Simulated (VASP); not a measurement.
# Ti2SeS (P4/mmm) in VASP: further runs, part 2 of 2

VASP 6.6.1. The steps go on from the part before.

## 3. Single point, PBE, collinear spin

This run uses another cell than the first one, of 16.68 Å³/atom.

Input file INCAR:

```
PREC     = Accurate       # precision mode
ENCUT    = 500            # plane-wave cutoff, eV
EDIFF    = 1E-6           # SCF threshold, eV
ISMEAR   = 0              # smearing method
SIGMA    = 0.15           # smearing width, eV
LREAL    = F              # projectors in reciprocal space
LASPH    = T              # aspherical terms in the spheres
NELM     = 200            # most SCF steps
ALGO     = Normal         # electronic algorithm
ISIF     = 2              # what is computed and relaxed
LWAVE    = F              # write WAVECAR
LCHARG   = F              # write CHGCAR
ISPIN    = 2              # spin polarisation
MAGMOM   = 1 1 0 0        # initial moments
LORBIT   = 11             # projections on sites
LMAXMIX  = 4              # l up to which the mixer works
GGA      = PE             # functional
NBANDS   = 30             # bands
GGA_COMPAT= F
```

Input file KPOINTS:

```
regular mesh
0
Gamma
  4 4 3
```

Input file POSCAR:

```
Ti2SeS
1.0
    3.5866816421      0.0000000000      0.0000000000
    0.0000000000      3.5866816421      0.0000000000
    0.0000000000      0.0000000000      5.1856109981
Ti Se S
2 1 1
Direct
    0.0000000000      0.0000000000      0.5000000000
    0.5000000000      0.5000000000      0.0000000000
    0.0000000000      0.0000000000      0.0000000000
    0.5000000000      0.5000000000      0.5000000000
```

Potentials or basis: VASP PAW PBE potentials, release 64 (Ti_sv, Se, S).

The run is started by

```
$ cat potpaw_PBE.64/Ti_sv/POTCAR potpaw_PBE.64/Se/POTCAR potpaw_PBE.64/S/POTCAR > POTCAR
$ mpirun -np 1 vasp_std > vasp.out
```

OUTCAR:

```text
PREC = Accurate
   ENCUT = 500
   EDIFF = 1E-6
   ISMEAR = 0
   LREAL = F
   LASPH = T
   NELM = 200
   ISIF = 2
   ISPIN = 2
   LORBIT = 11
   GGA = PE

 ion  position               nearest neighbor table
   1  0.000  0.000  0.500-   4 2.54   4 2.54   4 2.54   4 2.54   3 2.59   3 2.59
   2  0.500  0.500  0.000-   3 2.54   3 2.54   3 2.54   3 2.54   4 2.59   4 2.59
   3  0.000  0.000  0.000-   2 2.54   2 2.54   2 2.54   2 2.54   1 2.59   1 2.59
   4  0.500  0.500  0.500-   1 2.54   1 2.54   1 2.54   1 2.54   2 2.59   2 2.59

  LATTYP: Found a simple tetragonal cell.
 ALAT       =     3.5866816421
 C/A-ratio  =     1.4457962862

  Lattice vectors:

 A1 = (   3.5866816421,   0.0000000000,   0.0000000000)
 A2 = (   0.0000000000,   3.5866816421,   0.0000000000)
 A3 = (   0.0000000000,   0.0000000000,   5.1856109981)

Analysis of symmetry for initial positions (statically):
[... 985 lines left out ...]
------------------------ aborting loop because EDIFF is reached ----------------------------------------

  FORCE on cell =-STRESS in cart. coord.  units (eV):
  Direction    XX          YY          ZZ          XY          YZ          ZX
  --------------------------------------------------------------------------------------
  -------------------------------------------------------------------------------------
  Total        0.0774823      0.0774823      0.0331972      0.0000000     -0.0000000      0.0000000
  in kB        1.8609198      1.8609198      0.7973080      0.0000000     -0.0000000      0.0000000
  external PRESSURE =       1.5063825 kB  Pullay stress =       0.0000000 kB

 VOLUME and BASIS-vectors are now :
 -----------------------------------------------------------------------------
  energy-cutoff  :      500.00
  volume of cell :       66.71
      direct lattice vectors                 reciprocal lattice vectors
     3.586681642  0.000000000  0.000000000     0.278809245  0.000000000  0.000000000
     0.000000000  3.586681642  0.000000000     0.000000000  0.278809245  0.000000000
     0.000000000  0.000000000  5.185610998     0.000000000  0.000000000  0.192841307

 POSITION                                       TOTAL-FORCE (eV/Angst)
 -----------------------------------------------------------------------------------
      0.00000      0.00000      2.59281         0.000000      0.000000      0.000000
      1.79334      1.79334      0.00000         0.000000      0.000000      0.000000
      0.00000      0.00000      0.00000         0.000000      0.000000      0.000000
      1.79334      1.79334      2.59281         0.000000      0.000000      0.000000
 -----------------------------------------------------------------------------------
    total drift:                                0.000000      0.000000      0.000000

  FREE ENERGIE OF THE ION-ELECTRON SYSTEM (eV)
  ---------------------------------------------------
  free  energy   TOTEN  =       -27.3124100459 eV

  energy  without entropy=      -27.2726384270  energy(sigma->0) =      -27.29252424

 total charge

# of ion       s       p       d       tot
------------------------------------------
    1        2.130   6.087   1.998  10.214
    2        2.136   6.096   2.038  10.270
    3        1.429   2.516   0.092   4.037
    4        1.310   2.434   0.000   3.744
--------------------------------------------------
tot          7.005  17.132   4.128  28.265

 magnetization (x)

# of ion       s       p       d       tot
------------------------------------------
    1        0.000   0.000   0.004   0.004
    2       -0.000  -0.000  -0.002  -0.002
    3       -0.000   0.000   0.000   0.000
    4       -0.000  -0.000   0.000  -0.000
--------------------------------------------------
tot          0.000  -0.000   0.002   0.002
```

Run time: 79 s. Hardware: 1 thread of Intel Xeon 8481C, shared host; peak memory 0.22 GiB.

What came out:

```
Free energy                                           : -27.3124 eV
Pressure                                              : 0.2 GPa
Band gap on the k mesh                                : zero (filled and empty bands overlap)
Net moment                                            : 0.00 μB per cell
Valence electrons inside the program's atomic spheres : Ti 10.21, 10.27; Se 4.04; S 3.74
```

Stress tensor (GPa, compression positive):
```
0.19 0.00 0.00
0.00 0.19 0.00
0.00 0.00 0.08
```

Levels at points of the mesh, in eV from the Fermi level:
Spin up:
| k point | band 14 | band 15 | band 16 | band 17 | band 18 | band 19 | band 20 | band 21 | band 22 | band 23 |
| --- | --- | --- | --- | --- | --- | --- | --- | --- | --- | --- |
| (0.00, 0.00, 0.00) | -2.61 | -2.50 | -2.44 | -2.44 | -1.06 | -0.91 | -0.91 | -0.63 | -0.56 | 0.09 |
| (0.50, 0.00, 0.00) | -5.32 | -4.89 | -4.78 | 0.17 | 0.19 | 0.57 | 0.60 | 0.78 | 0.98 | 1.00 |
| (0.50, 0.50, 0.00) | -4.20 | -4.20 | -3.97 | -2.59 | -2.59 | 0.12 | 0.16 | 1.07 | 1.07 | 1.12 |
Spin down:
```
           k point  band 16  band 17  band 18  band 19  band 20  band 21
(0.00, 0.00, 0.00)    -2.44    -2.44    -1.06    -0.91    -0.91    -0.63
(0.50, 0.00, 0.00)    -4.78     0.17     0.19     0.56     0.61     0.78
(0.50, 0.50, 0.00)    -3.97    -2.59    -2.59     0.12     0.16     1.07
```

Caveat: the k points lie up to 0.44 Å⁻¹ apart, too coarse for converged energies and pressures of a metal.

## 4. Single point, PBE, collinear spin

This run uses another cell than the first one, of 16.63 Å³/atom.

Input file INCAR:

```
PREC = Accurate
ENCUT = 500
EDIFF = 1E-6
ISMEAR = 0
SIGMA = 0.15
LREAL = F
LASPH = T
NELM = 200
ALGO = Normal
ISIF = 2
LWAVE = F
LCHARG = T
ISPIN = 2
MAGMOM = 1 1 0 0
LORBIT = 11
LMAXMIX = 4
GGA = PE
LELF = T
LVHAR = T
NBANDS = 30
GGA_COMPAT = F
```

KPOINTS is that of step 3.

Input file POSCAR:

```
Ti2SeS
1.0
    3.5820755969      0.0000000000      0.0000000000
    0.0000000000      3.5820755969      0.0000000000
    0.0000000000      0.0000000000      5.1857410546
Ti Se S
2 1 1
Direct
    0.5000000000      0.5000000000      0.0000000000
    0.0000000000      0.0000000000      0.5000000000
    0.5000000000      0.5000000000      0.5000000000
    0.0000000000      0.0000000000      0.0000000000
```

The run is started by

```
$ cat potpaw_PBE.64/Ti_sv/POTCAR potpaw_PBE.64/Se/POTCAR potpaw_PBE.64/S/POTCAR > POTCAR
$ mpirun -np 1 vasp_std > vasp.out
```

Wall time 74 s (1 thread of Intel Xeon 8481C, shared host); peak memory 0.21 GiB.

Results (log left out):

```
Free energy                                           : -27.3119 eV
Pressure                                              : 0.5 GPa
Band gap on the k mesh                                : zero (filled and empty bands overlap)
Net moment                                            : 0.00 μB per cell
Valence electrons inside the program's atomic spheres : Ti 10.22, 10.27; Se 4.04; S 3.75
```

Stress tensor (GPa, compression positive):
```
0.60 0.00 0.00
0.00 0.60 0.00
0.00 0.00 0.16
```

Levels at points of the mesh, in eV from the Fermi level:
Spin up:
| k point | band 15 | band 16 | band 17 | band 18 | band 19 | band 20 | band 21 | band 22 |
| --- | --- | --- | --- | --- | --- | --- | --- | --- |
| (0.00, 0.00, 0.00) | -2.50 | -2.44 | -2.44 | -1.08 | -0.92 | -0.92 | -0.63 | -0.56 |
| (0.50, 0.00, 0.00) | -4.91 | -4.79 | 0.18 | 0.19 | 0.57 | 0.60 | 0.79 | 0.98 |
| (0.50, 0.50, 0.00) | -4.21 | -3.97 | -2.61 | -2.61 | 0.12 | 0.16 | 1.07 | 1.07 |
Spin down:
```tsv
k point	band 15	band 16	band 17	band 18	band 19	band 20	band 21	band 22
(0.00, 0.00, 0.00)	-2.50	-2.44	-2.44	-1.08	-0.91	-0.91	-0.63	-0.56
(0.50, 0.00, 0.00)	-4.91	-4.79	0.17	0.19	0.56	0.61	0.79	0.98
(0.50, 0.50, 0.00)	-4.21	-3.97	-2.60	-2.60	0.12	0.16	1.07	1.07
```

Caveat: the k points lie up to 0.44 Å⁻¹ apart, too coarse for converged energies and pressures of a metal.

## 5. Summary

| cell | k mesh | gap on the mesh (eV) | pressure (GPa) | moment (μB) |
| --- | --- | --- | --- | --- |
| a = 3.128, b = 3.128, c = 6.318 Å, 4 atoms, atomic positions A | 4 × 4 × 2 | none | 0.0 | 0.00 |
| a = 3.587, b = 3.587, c = 5.186 Å, 4 atoms, atomic positions B | 4 × 4 × 3 | none | 0.2 | 0.00 |
| a = 3.582, b = 3.582, c = 5.186 Å, 4 atoms, atomic positions B | 4 × 4 × 3 | none | 0.5 | 0.00 |

Alike in all rows: task single point; level PBE; potentials or basis VASP PAW PBE potentials, release 64 (Ti_sv, Se, S); spin collinear; cutoff (eV) 500; smearing gaussian 0.15 eV.

Caveats: all runs use coarse meshes.

Absolute energies hang on the potentials; compare differences alone.
